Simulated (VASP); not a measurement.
A run of VASP 6.6.1 is set up as follows.

Contents of INCAR:

```
SYSTEM = H
ALGO = Normal
EDIFF = 1E-7
EDIFFG = -0.01
ENCUT = 450
GGA = PE
GGA_COMPAT = .FALSE.
IBRION = 2
ISIF = 2
ISMEAR = 0
ISYM = 0
LASPH = .TRUE.
LCHARG = .FALSE.
LREAL = .FALSE.
LWAVE = .FALSE.
NELM = 120
NELMDL = -8
NELMIN = 4
NSW = 100
PREC = Accurate
SIGMA = 0.005
```

KPOINTS

```
k-points
0
G
  1 1 1
  0 0 0
```

Contents of POSCAR:

```
H
1.0
   14.0000000000      0.0000000000      0.0000000000
    0.0000000000     14.5000000000      0.0000000000
    0.0000000000      0.0000000000     15.0000000000
H
2
Direct
    0.4741776121      0.4994906331      0.5005911223
    0.5258223879      0.5005093669      0.4994088777
```

Potentials or basis: VASP PAW PBE potentials, release 64 (H).

Launch:

```bash
$ cat potpaw_PBE.64/H/POTCAR > POTCAR
$ mpirun -np 1 vasp_gam > vasp.out
```

(1) Predict the gap between the frontier levels.

(2) Estimate the energy gained by relaxing.

Answers

(1) 10.24 eV.

(2) 6.6 meV/atom.

Time and hardware: the PBE relaxation behind this (2 atoms in its input) took 6 min of wall time on one MPI rank of Intel Xeon 8481C. The host was shared with other jobs, which can slow a run.
